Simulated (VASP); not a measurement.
# Al14Ag in VASP: a series of runs

Runs on Al14Ag. Level: PBE. Tasks: single point.

Everything below comes from runs of VASP 6.6.1. Logs are shortened: lines on timing, memory, paths and dates and some standing lists are left out, and cuts for length are marked.

## Step 1: The cell of the first run

The cell holds a slab with vacuum, 15 atoms: a = 4.949 Å, b = 4.949 Å, c = 21.332 Å, α = 90.00°, β = 90.00°, γ = 120.00°.

## Step 2: Single point, PBE

INCAR reads:

```
SYSTEM = Al14Ag
PREC = Accurate
ENCUT = 400
EDIFF = 1E-6
ISMEAR = 1
SIGMA = 0.1
LREAL = .False.
LASPH = .True.
NELM = 120
ALGO = Normal
ISIF = 2
LWAVE = .False.
LCHARG = .False.
LDIPOL = .True.
IDIPOL = 3
DIPOL = 0.5 0.5 0.500
GGA = PE
NBANDS = 40
GGA_COMPAT = .False.
NELMDL = -8
```

KPOINTS reads:

```
Automatic mesh
0
Gamma
  9 9 1
  0 0 0
```

POSCAR reads:

```
Al14Ag
1.0
    4.2859434061      2.4744905793      0.0000000000
   -4.2859434061      2.4744905793      0.0000000000
    0.0000000000      0.0000000000     21.3318960504
Al Ag
14 1
Direct
   -0.0002098062      0.0000000000      0.2782696457
    0.3335431396      0.6668764729      0.2782696457
    0.6666666667      0.3331235271      0.2782696457
    0.3333573698      1.0000000000      0.3889867853
    0.6666666667      0.6666907031      0.3889867853
   -0.0000240365      0.3333092969      0.3889867853
    0.0000000000      0.6666666667      0.4999990809
    0.3333333333      0.3333333333      0.4999990809
   -0.0000241184      0.0000000000      0.6110113420
    0.3333574517      0.6666907851      0.6110113420
    0.6666666667      0.3333092149      0.6110113420
    0.3335431505      1.0000000000      0.7217284675
    0.6666666667      0.6668764839      0.7217284675
   -0.0002098172      0.3331235161      0.7217284675
    0.6666666667      1.0000000000      0.4999989808
```

Potentials or basis: VASP PAW PBE potentials, release 64 (Al, Ag).

On the command line:

```bash
cat potpaw_PBE.64/Al/POTCAR potpaw_PBE.64/Ag/POTCAR > POTCAR
mpirun -np 1 vasp_std > vasp.out
```

OUTCAR:

```text
SYSTEM = Al14Ag
   PREC = Accurate
   ENCUT = 400
   EDIFF = 1E-6
   ISMEAR = 1
   LREAL = .False.
   LASPH = .True.
   NELM = 120
   ISIF = 2
   GGA = PE
   NELMDL = -8

 ion  position               nearest neighbor table
   1  1.000  0.000  0.278-   3 2.86   2 2.86   2 2.86   3 2.86   3 2.86   2 2.86   5 2.88   6 2.88
                             4 2.88
   2  0.334  0.667  0.278-   1 2.86   3 2.86   1 2.86   3 2.86   1 2.86   3 2.86   5 2.88   4 2.88
                             6 2.88
   3  0.667  0.333  0.278-   1 2.86   2 2.86   2 2.86   1 2.86   1 2.86   2 2.86   6 2.88   4 2.88
                             5 2.88
   4  0.333  0.000  0.389-   6 2.86   5 2.86   5 2.86   5 2.86   6 2.86   6 2.86   2 2.88   3 2.88
                             1 2.88  15 2.89   8 2.89   7 2.89
   5  0.667  0.667  0.389-   4 2.86   6 2.86   6 2.86   4 2.86   4 2.86   6 2.86   2 2.88   1 2.88
                             3 2.88  15 2.89   7 2.89   8 2.89
   6  1.000  0.333  0.389-   4 2.86   5 2.86   5 2.86   4 2.86   4 2.86   5 2.86   3 2.88   1 2.88
                             2 2.88  15 2.89   7 2.89   8 2.89
   7  0.000  0.667  0.500-  15 2.86   8 2.86   8 2.86   8 2.86  15 2.86  15 2.86   9 2.89  10 2.89
                            11 2.89   5 2.89   6 2.89   4 2.89
   8  0.333  0.333  0.500-   7 2.86  15 2.86   7 2.86  15 2.86   7 2.86  15 2.86   9 2.89  10 2.89
                            11 2.89   4 2.89   6 2.89   5 2.89
   9  1.000  0.000  0.611-  11 2.86  10 2.86  10 2.86  10 2.86  11 2.86  11 2.86  14 2.88  13 2.88
                            12 2.88  15 2.89   7 2.89   8 2.89
  10  0.333  0.667  0.611-  11 2.86   9 2.86   9 2.86  11 2.86   9 2.86  11 2.86  12 2.88  13 2.88
                            14 2.88  15 2.89   7 2.89   8 2.89
  11  0.667  0.333  0.611-   9 2.86  10 2.86  10 2.86   9 2.86   9 2.86  10 2.86  14 2.88  12 2.88
                            13 2.88  15 2.89   7 2.89   8 2.89
  12  0.334  0.000  0.722-  13 2.86  14 2.86  14 2.86  13 2.86  13 2.86  14 2.86  10 2.88  11 2.88
                             9 2.88
  13  0.667  0.667  0.722-  14 2.86  12 2.86  12 2.86  14 2.86  12 2.86  14 2.86   9 2.88  10 2.88
                            11 2.88
  14  1.000  0.333  0.722-  13 2.86  12 2.86  12 2.86  13 2.86  12 2.86  13 2.86  11 2.88   9 2.88
                            10 2.88
  15  0.667  0.000  0.500-   7 2.86   8 2.86   8 2.86   8 2.86   7 2.86   7 2.86   6 2.89   5 2.89
                             4 2.89   9 2.89  11 2.89  10 2.89

  LATTYP: Found a hexagonal cell.
 ALAT       =     4.9489811585
 C/A-ratio  =     4.3103611364

  Lattice vectors:

 A1 = (   4.2859434061,   2.4744905793,   0.0000000000)
 A2 = (  -4.2859434061,   2.4744905793,   0.0000000000)
 A3 = (   0.0000000000,   0.0000000000,  21.3318960504)

Analysis of symmetry for initial positions (statically):
=====================================================================
 Subroutine PRICEL returns:
 Original cell was already a primitive cell.

 Routine SETGRP: Setting up the symmetry group for a
 hexagonal supercell.

 Subroutine GETGRP returns: Found 12 space group operations
 (whereof  2 operations were pure point group operations)
 out of a pool of 24 trial point group operations.

The static configuration has the point symmetry C_1h.
 The point group associated with its full space group is D_3d.

Analysis of symmetry for dynamics (positions and initial velocities):
=====================================================================
 Subroutine PRICEL returns:
 Original cell was already a primitive cell.

 Routine SETGRP: Setting up the symmetry group for a
 hexagonal supercell.

 Subroutine GETGRP returns: Found 12 space group operations
 (whereof  2 operations were pure point group operations)
 out of a pool of 24 trial point group operations.

The dynamic configuration has the point symmetry C_1h.
 The point group associated with its full space group is D_3d.

 Subroutine INISYM returns: Found 12 space group operations
 (whereof  2 operations are pure point group operations),
 and found     1 'primitive' translations

----------------------------------------------------------------------------------------

                                     Primitive cell

  volume of cell :     452.4720

  direct lattice vectors                    reciprocal lattice vectors
     4.285943406  2.474490579  0.000000000     0.116660430  0.202061792  0.000000000
    -4.285943406  2.474490579  0.000000000    -0.116660430  0.202061792  0.000000000
     0.000000000  0.000000000 21.331896050     0.000000000  0.000000000  0.046878158

[... 71 lines left out ...]
  0.111111  0.111111  0.000000      6.000000
  0.222222  0.111111  0.000000     12.000000
  0.333333  0.111111  0.000000     12.000000
  0.444444  0.111111  0.000000      6.000000
  0.222222  0.222222  0.000000      6.000000
  0.333333  0.222222  0.000000     12.000000
  0.333333  0.333333  0.000000      2.000000
   k-points           NKPTS =     12   k-points in BZ     NKDIM =     12   number of bands    NBANDS=     40
   number of dos      NEDOS =    301   number of ions     NIONS =     15
   total plane-waves  NPLWV = 143360
   dimension x,y,z NGX =    32 NGY =   32 NGZ =  140
   dimension x,y,z NGXF=    64 NGYF=   64 NGZF=  280
   ions per type =              14   1
   NGX,Y,Z   is equivalent  to a cutoff of  10.75, 10.75, 10.91 a.u.
   NGXF,Y,Z  is equivalent  to a cutoff of  21.50, 21.50, 21.82 a.u.
 SYSTEM =  Al14Ag
   PREC   = accura    normal or accurate (medium, high low for compatibility)
   ISTART =      0    job   : 0-new  1-cont  2-samecut
   ICHARG =      2    charge: 1-file 2-atom 10-const
   ISPIN  =      1    spin polarized calculation?
   LNONCOLLINEAR =      F non collinear calculations
   LSORBIT =      F    spin-orbit coupling
   LASPH  =      T    aspherical Exc in radial PAW
   ENCUT  =  400.0 eV  29.40 Ry    5.42 a.u.   8.07  8.07 34.79*2*pi/ulx,y,z
   NELM   =    120;   NELMIN=  2; NELMDL= -8     # of ELM steps
   EDIFF  = 0.1E-05   stopping-criterion for ELM
   LREAL  =      F    real-space projection
   EDIFFG = 0.1E-04   stopping-criterion for IOM
   NSW    =      0    number of steps for IOM
   IBRION =     -1    ionic relax: 0-MD 1-quasi-New 2-CG
   NFREE  =      0    steps in history (QN), initial steepest desc. (CG)
   ISIF   =      2    stress and relaxation
   ISYM   =      2    0-nonsym 1-usesym 2-fastsym
   POTIM  = 0.5000    time-step for ionic-motion
   TEBEG  =    0.0;   TEEND  =   0.0 temperature during run
   PSTRESS=    0.0 pullay stress
   NELECT =      53.0000    total number of electrons
   NUPDOWN=      -1.0000    fix difference up-down
   EMIN   =  10.00;   EMAX   =-10.00  energy-range for DOS
   EFERMI =   0.00;   METHOD = LEGACY
   ISMEAR =     1;   SIGMA  =   0.10  broadening in eV -4-tet -1-fermi 0-gaus
   EFERMI_NEDOS =   21; number of points for ismear=-14 and -15
   IALGO  =     38    algorithm
   IMIX   =      4    mixing-type and parameters
     AMIX     =   0.40;   BMIX     =  1.00
     AMIX_MAG =   1.60;   BMIX_MAG =  1.00
  volume/ion in A,a.u.               =      30.16       203.56
  Fermi-wavevector in a.u.,A,eV,Ry     =   0.801007  1.513683  8.729661  0.641612
  Thomas-Fermi vector in A             =   1.908411
   LORBIT       =      0    0 simple, 1 ext, 2 COOP (PROOUT), +10 PAW based schemes
   GGA     = PE    functional components
   LHFCALC =     F    Hartree Fock is set to
   AEXX    =    0.0000 exact exchange contribution
   IVDW    =     0    specifies the selected vdW correction
   LEPSILON=     F    determine dielectric tensor
   LRPA    =     F    only Hartree local field effects (RPA)
 non-spin polarized calculation
 Methfessel and Paxton  Order N= 1 SIGMA  =   0.10
  energy-cutoff  :      400.00
  volume of cell :      452.47
 maximum number of plane-waves:      8248
   NGX = 17   NGY = 17   NGZ = 69

 number of electron      52.9999995 magnetization

 dipolmoment           0.000000      0.000000      0.000959 electrons x Angstroem

 Free energy of the ion-electron system (eV)
  ---------------------------------------------------
  ext. energy  EPLUGINS =         0.00000000
  ---------------------------------------------------
  free energy    TOTEN  =       -52.76211711 eV

  energy without entropy =      -52.75389869  energy(sigma->0) =      -52.75937764

 E-fermi :   2.7576     XC(G=0):  -6.5609

 val. band max:        2.7485171180   @ k =   0.3333   0.1111   0.0000
 cond. band min:       2.7621415379   @ k =   0.2222   0.0000   0.0000
 fundamental gap:      0.0136244199
 Fermi energy:         2.7575678669

 k-point     1 :       0.0000    0.0000    0.0000
  band No.  band energies     occupation
      1      -7.9708      2.00000
      2      -7.4439      2.00000
      3      -6.2353      2.00000
      4      -4.8023      2.00000
      5      -3.7345      2.00000
      6      -3.4018      2.00000
[... 481 lines left out ...]
     37       5.6648      0.00000
     38       5.6648      0.00000
 [bands above 38 left out]

------------------------ aborting loop because EDIFF is reached ----------------------------------------

 vacuum level on the upper side and lower side of the slab       (xc-potential included)        -0.405        -0.413

  FORCE on cell =-STRESS in cart. coord.  units (eV):
  Direction    XX          YY          ZZ          XY          YZ          ZX
  --------------------------------------------------------------------------------------
  -------------------------------------------------------------------------------------
  Total       -3.7575035     -3.7575035     -0.0905566      0.0000000      0.0000000      0.0000000
  in kB      -13.3051044    -13.3051044     -0.3206559      0.0000000      0.0000000      0.0000000
  external PRESSURE =      -8.9769549 kB  Pullay stress =       0.0000000 kB

 VOLUME and BASIS-vectors are now :
 -----------------------------------------------------------------------------
  energy-cutoff  :      400.00
  volume of cell :      452.47
      direct lattice vectors                 reciprocal lattice vectors
     4.285943406  2.474490579  0.000000000     0.116660430  0.202061792  0.000000000
    -4.285943406  2.474490579  0.000000000    -0.116660430  0.202061792  0.000000000
     0.000000000  0.000000000 21.331896050     0.000000000  0.000000000  0.046878158

 POSITION                                       TOTAL-FORCE (eV/Angst)
 -----------------------------------------------------------------------------------
      4.28504      2.47397      5.93602         0.001648      0.000951     -0.001338
     -1.42865      2.47553      5.93602         0.000000     -0.001903     -0.001338
      1.42955      2.47397      5.93602        -0.001648      0.000951     -0.001338
      1.42875      0.82489      8.29783        -0.004530     -0.002615      0.002182
     -0.00010      3.29938      8.29783         0.004530     -0.002615      0.002182
      2.85730      3.29920      8.29783         0.000000      0.005230      0.002182
     -2.85730      1.64966     10.66593         0.000000      0.000000      0.000000
      0.00000      1.64966     10.66593         0.000000      0.000000      0.000000
      4.28584      2.47443     13.03403         0.004530      0.002615     -0.002182
     -1.42865      2.47461     13.03403         0.000000     -0.005230     -0.002182
      1.42875      2.47443     13.03403        -0.004530      0.002615     -0.002182
      1.42955      0.82535     15.39584        -0.001648     -0.000951      0.001338
     -0.00090      3.29984     15.39584         0.001648     -0.000951      0.001338
      2.85730      3.29828     15.39584         0.000000      0.001903      0.001338
      2.85730      1.64966     10.66593         0.000000      0.000000      0.000000
 -----------------------------------------------------------------------------------
    total drift:                               -0.000003     -0.000001      0.039244

  FREE ENERGIE OF THE ION-ELECTRON SYSTEM (eV)
  ---------------------------------------------------
  free  energy   TOTEN  =       -52.7621171115 eV

  energy  without entropy=      -52.7538986853  energy(sigma->0) =      -52.75937764

 vacuum level on the upper side and lower side of the slab         6.381         6.373
```

It took 2.4 min on 1 thread of Intel Xeon 6975P-C (Granite Rapids), shared host; peak memory 0.42 GiB.

What came out:

```yaml
Free_energy: -52.7621 eV
Largest_force: 0.006 eV/Å
Band_gap_on_the_k_mesh: zero (an odd number of electrons rules out a gap without spin polarisation)
```

Forces in eV/Å, atoms in the order of the input:
```
Al   0.002  0.001 -0.001
Al   0.000 -0.002 -0.001
Al  -0.002  0.001 -0.001
Al  -0.005 -0.003  0.002
Al   0.005 -0.003  0.002
Al   0.000  0.005  0.002
Al   0.000  0.000  0.000
Al   0.000  0.000  0.000
Al   0.005  0.003 -0.002
Al   0.000 -0.005 -0.002
Al  -0.005  0.003 -0.002
Al  -0.002 -0.001  0.001
Al   0.002 -0.001  0.001
Al   0.000  0.002  0.001
Ag   0.000  0.000  0.000
```

## Step 3: Single point, PBE

INCAR reads:

```
  ALGO = Normal
  DIPOL = 0.5 0.5 0.500
  EDIFF = 1E-6
  ENCUT = 400
  GGA = PE
  GGA_COMPAT = False
  IDIPOL = 3
  ISIF = 2
  ISMEAR = 1
  LASPH = True
  LCHARG = True
  LDIPOL = True
  LELF = True
  LREAL = False
  LVACPOTAV = True
  LVHAR = True
  LWAVE = False
  NBANDS = 40
  NELM = 120
  NELMDL = -8
  PREC = Accurate
  SIGMA = 0.1
```

KPOINTS reads:

```
k-points
0
Gamma
  6 6 1
```

POSCAR reads:

```
Al14Ag
1.0
    4.2859434061      2.4744905793      0.0000000000
   -4.2859434061      2.4744905793      0.0000000000
    0.0000000000      0.0000000000     21.3318960504
Al Ag
14 1
Direct
   -0.0004577539      0.0000000000      0.2766822346
    0.3337910872      0.6671244205      0.2766822346
    0.6666666667      0.3328755795      0.2766822346
    0.3325923620      1.0000000000      0.3889736763
    0.6666666667      0.6659256954      0.3889736763
    0.0007409713      0.3340743046      0.3889736763
    0.0000000000      0.6666666667      0.4999988870
    0.3333333333      0.3333333333      0.4999988870
    0.0007415907      0.0000000000      0.6110239738
    0.3325917426      0.6659250760      0.6110239738
    0.6666666667      0.3340749240      0.6110239738
    0.3337907637      1.0000000000      0.7233164053
    0.6666666667      0.6671240970      0.7233164053
   -0.0004574303      0.3328759030      0.7233164053
    0.6666666667      1.0000000000      0.4999992201
```

Potentials or basis: VASP PAW PBE potentials, release 64 (Al, Ag).

On the command line:

```bash
cat potpaw_PBE.64/Al/POTCAR potpaw_PBE.64/Ag/POTCAR > POTCAR
mpirun -np 1 vasp_std > vasp.out
```

It took 2.2 min on 1 thread of Intel Xeon 8481C, shared host; peak memory 0.39 GiB.

Results (log left out):

```yaml
Free_energy: -52.8209 eV
Largest_force: 0.016 eV/Å
Band_gap_on_the_k_mesh: zero (an odd number of electrons rules out a gap without spin polarisation)
```

Forces on the atoms (eV/Å):
```
Al   0.002  0.001 -0.014
Al   0.000 -0.002 -0.014
Al  -0.002  0.001 -0.014
Al   0.000  0.000  0.016
Al   0.000  0.000  0.016
Al   0.000  0.000  0.016
Al   0.000  0.000  0.000
Al   0.000  0.000  0.000
Al   0.000  0.000 -0.016
Al   0.000  0.000 -0.016
Al   0.000  0.000 -0.016
Al  -0.002 -0.001  0.014
Al   0.002 -0.001  0.014
Al   0.000  0.002  0.014
Ag   0.000  0.000  0.000
```

Levels at points of the mesh, in eV from the Fermi level:
| k point | band 24 | band 25 | band 26 | band 27 | band 28 | band 29 |
| --- | --- | --- | --- | --- | --- | --- |
| (0.00, 0.00, 0.00) | -1.18 | -1.08 | -1.08 | -1.04 | -0.86 | -0.86 |
| (0.50, 0.00, 0.00) | -1.57 | -1.17 | 0.07 | 0.43 | 0.50 | 0.96 |

The gap in the log of VASP goes by the Fermi energy; the results here count the filled bands.